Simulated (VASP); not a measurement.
# SnO (rocksalt type) (Fm-3m) in VASP: notebook

SnO (rocksalt type) is run at these levels: PBE; tasks: single point.

Program: VASP 6.6.1. These are calculated values, not measurements. Logs are shortened: lines on timing, memory, paths and dates and some standing lists are left out, and cuts for length are marked.

### 1 The cell of the first run

Symmetry: Fm-3m, No. 225, cubic system. Conventional cell: a = 5.031 Å, b = 5.031 Å, c = 5.031 Å, α = 90.00°, β = 90.00°, γ = 90.00°. Within 3.3 Å of Sn (site symmetry m-3m) lie 6 O at 2.52 Å. O (site symmetry m-3m) has 6 Sn at 2.52 Å within 3.3 Å.

### 2 Single point, PBE (volume scaled by 0.95)

INCAR reads:

```
PREC = Accurate
ENCUT = 520
EDIFF = 1E-6
ISMEAR = -1
SIGMA = 0.03
LREAL = F
LASPH = T
NELM = 80
ALGO = Normal
ISIF = 2
LWAVE = F
LCHARG = F
GGA = PE
NBANDS = 17
```

KPOINTS reads:

```
Automatic mesh
0
Gamma
  14 14 14
```

POSCAR reads:

```
SnO
1.0
    0.0000000000      2.5156013100      2.5156013100
    2.5156013100      0.0000000000      2.5156013100
    2.5156013100      2.5156013100      0.0000000000
Sn O
1 1
Direct
    0.0000000000      0.0000000000      0.0000000000
    0.5000000000      0.5000000000      0.5000000000
```

Potentials or basis: VASP PAW PBE potentials, release 64 (Sn_d, O).

The run is started by

```console
$ cat potpaw_PBE.64/Sn_d/POTCAR potpaw_PBE.64/O/POTCAR > POTCAR
$ mpirun -np 1 vasp_std > vasp.out
```

OUTCAR:

```text
PREC = Accurate
   ENCUT = 520
   EDIFF = 1E-6
   ISMEAR = -1
   LREAL = F
   LASPH = T
   NELM = 80
   ISIF = 2
   GGA = PE

 ion  position               nearest neighbor table
   1  0.000  0.000  0.000-   2 2.52   2 2.52   2 2.52   2 2.52   2 2.52   2 2.52
   2  0.500  0.500  0.500-   1 2.52   1 2.52   1 2.52   1 2.52   1 2.52   1 2.52

  LATTYP: Found a face centered cubic cell.
 ALAT       =     5.0312026200

  Lattice vectors:

 A1 = (   0.0000000000,   2.5156013100,   2.5156013100)
 A2 = (   2.5156013100,   0.0000000000,   2.5156013100)
 A3 = (   2.5156013100,   2.5156013100,   0.0000000000)

Analysis of symmetry for initial positions (statically):
=====================================================================
 Subroutine PRICEL returns:
 Original cell was already a primitive cell.

 Routine SETGRP: Setting up the symmetry group for a
 face centered cubic supercell.

 Subroutine GETGRP returns: Found 48 space group operations
 (whereof 48 operations were pure point group operations)
 out of a pool of 48 trial point group operations.

The static configuration has the point symmetry O_h .

Analysis of symmetry for dynamics (positions and initial velocities):
=====================================================================
 Subroutine PRICEL returns:
 Original cell was already a primitive cell.

 Routine SETGRP: Setting up the symmetry group for a
 face centered cubic supercell.

 Subroutine GETGRP returns: Found 48 space group operations
 (whereof 48 operations were pure point group operations)
 out of a pool of 48 trial point group operations.

The dynamic configuration has the point symmetry O_h .

 Subroutine INISYM returns: Found 48 space group operations
 (whereof 48 operations are pure point group operations),
 and found     1 'primitive' translations

----------------------------------------------------------------------------------------

                                     Primitive cell

  volume of cell :      31.8387

  direct lattice vectors                    reciprocal lattice vectors
     0.000000000  2.515601310  2.515601310    -0.198759636  0.198759636  0.198759636
     2.515601310  0.000000000  2.515601310     0.198759636 -0.198759636  0.198759636
     2.515601310  2.515601310  0.000000000     0.198759636  0.198759636 -0.198759636

  length of vectors
     3.557597490  3.557597490  3.557597490     0.344261788  0.344261788  0.344261788

  position of ions in fractional coordinates (direct lattice)
     0.000000000  0.000000000  0.000000000
     0.500000000  0.500000000  0.500000000

  ion indices of the primitive-cell ions
   primitive index   ion index
                 1           1
                 2           2

----------------------------------------------------------------------------------------

 KPOINTS: Automatic mesh

Automatic generation of k-mesh.
 Grid dimensions read from file:
 generate k-points for:   14   14   14

 Generating k-lattice:

  Cartesian coordinates                     Fractional coordinates (reciprocal lattice)
    -0.014197117  0.014197117  0.014197117     0.071428571  0.000000000  0.000000000
     0.014197117 -0.014197117  0.014197117     0.000000000  0.071428571  0.000000000
     0.014197117  0.014197117 -0.014197117     0.000000000  0.000000000  0.071428571

  Length of vectors
     0.024590128  0.024590128  0.024590128

  Shift w.r.t. Gamma in fractional coordinates (k-lattice)
     0.000000000  0.000000000  0.000000000

 Subroutine IBZKPT returns following result:
 ===========================================

 Found    104 irreducible k-points:

 Following reciprocal coordinates:
            Coordinates               Weight
  0.000000  0.000000  0.000000      1.000000
  0.071429  0.000000  0.000000      8.000000
  0.142857  0.000000  0.000000      8.000000
  0.214286  0.000000  0.000000      8.000000
  0.285714  0.000000  0.000000      8.000000
  0.357143  0.000000  0.000000      8.000000
[... 16 lines left out ...]
  0.214286  0.142857  0.000000     24.000000
  0.285714  0.142857  0.000000     24.000000
 [... further k-points ...]
   k-points           NKPTS =    104   k-points in BZ     NKDIM =    104   number of bands    NBANDS=     17
   number of dos      NEDOS =    301   number of ions     NIONS =      2
   total plane-waves  NPLWV =  21952
   dimension x,y,z NGX =    28 NGY =   28 NGZ =   28
   dimension x,y,z NGXF=    56 NGYF=   56 NGZF=   56
   ions per type =               1   1
   NGX,Y,Z   is equivalent  to a cutoff of  13.08, 13.08, 13.08 a.u.
   NGXF,Y,Z  is equivalent  to a cutoff of  26.17, 26.17, 26.17 a.u.
 SYSTEM =  unknown system
   PREC   = accura    normal or accurate (medium, high low for compatibility)
   ISTART =      0    job   : 0-new  1-cont  2-samecut
   ICHARG =      2    charge: 1-file 2-atom 10-const
   ISPIN  =      1    spin polarized calculation?
   LNONCOLLINEAR =      F non collinear calculations
   LSORBIT =      F    spin-orbit coupling
   LASPH  =      T    aspherical Exc in radial PAW
   ENCUT  =  520.0 eV  38.22 Ry    6.18 a.u.   6.61  6.61  6.61*2*pi/ulx,y,z
   NELM   =     80;   NELMIN=  2; NELMDL= -5     # of ELM steps
   EDIFF  = 0.1E-05   stopping-criterion for ELM
   LREAL  =      F    real-space projection
   EDIFFG = 0.1E-04   stopping-criterion for IOM
   NSW    =      0    number of steps for IOM
   IBRION =     -1    ionic relax: 0-MD 1-quasi-New 2-CG
   NFREE  =      0    steps in history (QN), initial steepest desc. (CG)
   ISIF   =      2    stress and relaxation
   ISYM   =      2    0-nonsym 1-usesym 2-fastsym
   POTIM  = 0.5000    time-step for ionic-motion
   TEBEG  =    0.0;   TEEND  =   0.0 temperature during run
   PSTRESS=    0.0 pullay stress
   NELECT =      20.0000    total number of electrons
   NUPDOWN=      -1.0000    fix difference up-down
   EMIN   =  10.00;   EMAX   =-10.00  energy-range for DOS
   EFERMI =   0.00;   METHOD = LEGACY
   ISMEAR =    -1;   SIGMA  =   0.03  broadening in eV -4-tet -1-fermi 0-gaus
   EFERMI_NEDOS =   21; number of points for ismear=-14 and -15
   IALGO  =     38    algorithm
   IMIX   =      4    mixing-type and parameters
     AMIX     =   0.40;   BMIX     =  1.00
     AMIX_MAG =   1.60;   BMIX_MAG =  1.00
  volume/ion in A,a.u.               =      15.92       107.43
  Fermi-wavevector in a.u.,A,eV,Ry     =   1.402059  2.649508 26.745925  1.965770
  Thomas-Fermi vector in A             =   2.524859
   LORBIT       =      0    0 simple, 1 ext, 2 COOP (PROOUT), +10 PAW based schemes
   GGA     = PE    functional components
   LHFCALC =     F    Hartree Fock is set to
   AEXX    =    0.0000 exact exchange contribution
   IVDW    =     0    specifies the selected vdW correction
   LEPSILON=     F    determine dielectric tensor
   LRPA    =     F    only Hartree local field effects (RPA)
 non-spin polarized calculation
  energy-cutoff  :      520.00
  volume of cell :       31.84
 maximum number of plane-waves:       882
   NGX = 13   NGY = 13   NGZ = 13

 number of electron      20.0000002 magnetization

 Free energy of the ion-electron system (eV)
  ---------------------------------------------------
  ext. energy  EPLUGINS =         0.00000000
  ---------------------------------------------------
  free energy    TOTEN  =       -10.44536106 eV

  energy without entropy =      -10.44479660  energy(sigma->0) =      -10.44507883

 E-fermi :   8.3687     XC(G=0): -10.9761

 val. band max:        8.3282310010   @ k =  -0.4286   0.1429   0.0000
 cond. band min:       8.4106551272   @ k =  -0.4286   0.1429   0.0000
 fundamental gap:      0.0824241262
 Fermi energy:         8.3686566864

 k-point     1 :       0.0000    0.0000    0.0000
  band No.  band energies     occupation
      1     -13.3456      2.00000
      2     -13.3456      2.00000
      3     -13.3456      2.00000
      4     -13.2748      2.00000
      5     -13.2748      2.00000
      6     -10.7187      2.00000
[... 9 lines left out ...]
     16      18.3362      0.00000
     17      18.5130      0.00000

 k-point     2 :       0.0714    0.0000    0.0000
  band No.  band energies     occupation
      1     -13.3453      2.00000
      2     -13.3430      2.00000
      3     -13.3430      2.00000
      4     -13.2758      2.00000
      5     -13.2758      2.00000
      6     -10.6885      2.00000
[... 9 lines left out ...]
     16      18.5854      0.00000
     17      20.0348      0.00000

 k-point     3 :       0.1429    0.0000    0.0000
  band No.  band energies     occupation
      1     -13.3447      2.00000
      2     -13.3367      2.00000
      3     -13.3367      2.00000
      4     -13.2773      2.00000
      5     -13.2773      2.00000
      6     -10.6020      2.00000
[... 9 lines left out ...]
     16      19.1222      0.00000
     17      21.8144      0.00000

 k-point     4 :       0.2143    0.0000    0.0000
  band No.  band energies     occupation
      1     -13.3440      2.00000
      2     -13.3317      2.00000
      3     -13.3317      2.00000
      4     -13.2755      2.00000
      5     -13.2755      2.00000
      6     -10.4726      2.00000
[... 9 lines left out ...]
     16      19.7839      0.00000
     17      23.2756      0.00000
[... 343 lines left out ...]
      1     -13.3550      2.00000
      2     -13.3263      2.00000
      3     -13.3263      2.00000
      4     -13.3027      2.00000
      5     -13.2665      2.00000
      6     -10.5504      2.00000
[... 9 lines left out ...]
     16      20.6762      0.00000
     17      21.8704      0.00000

 k-point    23 :       0.2143    0.1429    0.0000
  band No.  band energies     occupation
      1     -13.3575      2.00000
      2     -13.3241      2.00000
      3     -13.3174      2.00000
      4     -13.3130      2.00000
      5     -13.2623      2.00000
      6     -10.4407      2.00000
[... 9 lines left out ...]
     16      21.4587      0.00000
     17      23.3658      0.00000

 k-point    24 :       0.2857    0.1429    0.0000
  band No.  band energies     occupation
      1     -13.3575      2.00000
      2     -13.3397      2.00000
      3     -13.3126      2.00000
      4     -13.3036      2.00000
      5     -13.2561      2.00000
      6     -10.2967      2.00000
[... 9 lines left out ...]
     16      22.0473      0.00000
     17      24.5141      0.00000

 [... further k-points ...]

------------------------ aborting loop because EDIFF is reached ----------------------------------------

  FORCE on cell =-STRESS in cart. coord.  units (eV):
  Direction    XX          YY          ZZ          XY          YZ          ZX
  --------------------------------------------------------------------------------------
  -------------------------------------------------------------------------------------
  Total        1.0339083      1.0339083      1.0339083      0.0000000      0.0000000      0.0000000
  in kB       52.0280030     52.0280030     52.0280030      0.0000000      0.0000000      0.0000000
  external PRESSURE =      52.0280030 kB  Pullay stress =       0.0000000 kB

 VOLUME and BASIS-vectors are now :
 -----------------------------------------------------------------------------
  energy-cutoff  :      520.00
  volume of cell :       31.84
      direct lattice vectors                 reciprocal lattice vectors
     0.000000000  2.515601310  2.515601310    -0.198759636  0.198759636  0.198759636
     2.515601310  0.000000000  2.515601310     0.198759636 -0.198759636  0.198759636
     2.515601310  2.515601310  0.000000000     0.198759636  0.198759636 -0.198759636

 POSITION                                       TOTAL-FORCE (eV/Angst)
 -----------------------------------------------------------------------------------
      0.00000      0.00000      0.00000        -0.000000      0.000000     -0.000000
      2.51560      2.51560      2.51560         0.000000     -0.000000      0.000000
 -----------------------------------------------------------------------------------
    total drift:                                0.000000      0.000000      0.000000

  FREE ENERGIE OF THE ION-ELECTRON SYSTEM (eV)
  ---------------------------------------------------
  free  energy   TOTEN  =       -10.4453610642 eV

  energy  without entropy=      -10.4447966040  energy(sigma->0) =      -10.44507883
```

Run time: 39 s. Hardware: 1 thread of Intel Xeon 6975P-C (Granite Rapids), shared host; peak memory 0.19 GiB.

What came out:

```
Free energy            : -10.4454 eV
Pressure               : 5.2 GPa
Band gap on the k mesh : 0.08 eV, direct
```

Caveat: spin-orbit coupling is left out, which moves the levels of the heavy elements. A k mesh can miss the band edges.

### 3 Single point, PBE (volume scaled by 0.975)

INCAR reads:

```
ALGO = Normal ; EDIFF = 1E-6
ENCUT = 520 ; GGA = PE
ISIF = 2 ; ISMEAR = -1
LASPH = T ; LCHARG = F
LREAL = F ; LWAVE = F
NBANDS = 17 ; NELM = 60
PREC = Accurate ; SIGMA = 0.03
```

KPOINTS reads:

```
k-points
0
Gamma
  14 14 14
```

POSCAR reads:

```
SnO
1.0
    0.0000000000      2.5374772021      2.5374772021
    2.5374772021      0.0000000000      2.5374772021
    2.5374772021      2.5374772021      0.0000000000
Sn O
1 1
Direct
    0.0000000000      0.0000000000      0.0000000000
    0.5000000000      0.5000000000      0.5000000000
```

Potentials or basis: VASP PAW PBE potentials, release 64 (Sn_d, O).

The run is started by

```console
$ cat potpaw_PBE.64/Sn_d/POTCAR potpaw_PBE.64/O/POTCAR > POTCAR
$ mpirun -np 1 vasp_std > vasp.out
```

It took 36 s on 1 thread of Intel Xeon 6975P-C (Granite Rapids), shared host; peak memory 0.18 GiB.

The run converged. Its results:

* Free energy: -10.4663 eV
* Pressure: 2.4 GPa
* Band gap on the k mesh: 0.10 eV, direct

Levels at points of the mesh, in eV from the valence-band top:
```csv
k point,band 7,band 8,band 9,band 10,band 11,band 12,band 13,band 14
"(0.00, 0.00, 0.00)",-6.81,-3.41,-3.41,-3.41,7.64,7.64,7.64,9.98
"(0.50, 0.00, 0.00)",-8.54,-3.21,-3.21,-0.90,0.66,4.23,4.23,9.50
"(0.50, 0.50, 0.00)",-6.58,-4.75,-4.51,-4.51,3.44,5.04,5.75,5.75
```

Caveat: spin-orbit coupling is left out, which moves the levels of the heavy elements. A k mesh can miss the band edges.
